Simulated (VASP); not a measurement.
**CdCl5: single point with r2SCAN**

Crystal: CdCl5.

```xyz
12
Lattice="3.9610 5.6408 0.0000 3.9610 -5.6408 0.0000 2.2067 0.0000 -8.0112" Properties=species:S:1:pos:R:3 pbc="T T T"
Cl    5.6159   -2.3860   -6.0084
Cl    4.5126    2.3860   -2.0028
Cl    3.9841    0.7186   -5.3154
Cl    7.2478    0.7186   -6.7014
Cl    6.1445   -0.7186   -2.6958
Cl    2.8807   -0.7186   -1.3098
Cl    4.8822   -4.1854   -3.5057
Cl    4.1430   -4.1854   -0.4999
Cl    5.2463    4.1854   -4.5055
Cl    5.9856    4.1854   -7.5113
Cd    5.6159   -4.8319   -6.0084
Cd    4.5126    4.8319   -2.0028
```

```json
{
  "Program": "VASP 6.6.1",
  "Task": "single point",
  "Functional": "r2SCAN",
  "Potentials or basis": "VASP PAW PBE potentials, release 64 (Cl, Cd)",
  "Cutoff": "520 eV",
  "k mesh": "4 × 4 × 3",
  "Occupations": "methfessel-paxton, width 0.0134 eV",
  "Spin": "no spin polarisation"
}
```

- Pressure: -0.1 GPa
- Largest force: 0.725 eV/Å
- Band gap on the k mesh: zero (bands 47 and 48 overlap by 0.10 eV)

Forces in eV/Å, atoms in the order of the input:
```
Cl   0.000  0.646  0.000
Cl   0.000 -0.646  0.000
Cl   0.521 -0.091  0.116
Cl  -0.521 -0.091 -0.116
Cl  -0.521  0.091 -0.116
Cl   0.521  0.091  0.116
Cl  -0.100  0.299  0.353
Cl   0.100  0.299 -0.353
Cl   0.100 -0.299 -0.353
Cl  -0.100 -0.299  0.353
Cd   0.000 -0.725  0.000
Cd   0.000  0.725  0.000
```

Stress tensor (GPa, compression positive):
```
 0.34  0.00  0.44
 0.00  0.10  0.00
 0.44  0.00 -0.75
```

Levels at points of the mesh, in eV from the Fermi level:
```csv
k point,band 43,band 44,band 45,band 46,band 47,band 48,band 49,band 50,band 51,band 52
"(0.00, 0.00, 0.00)",-0.13,-0.06,-0.03,-0.03,-0.02,0.06,0.07,0.09,5.66,6.04
"(0.50, 0.00, 0.00)",-0.31,-0.22,-0.18,-0.15,0.05,0.06,0.10,0.21,6.16,6.20
"(0.50, 0.50, 0.00)",-0.50,-0.43,-0.31,-0.25,-0.08,-0.02,0.01,0.05,6.16,6.21
```

Run time: 66 min on 1 thread of Intel Xeon 8259CL, with other jobs on the host, peak memory 0.65 GiB.

Caveat: the PAW data sets were made with another functional, which shifts forces and pressure a little.
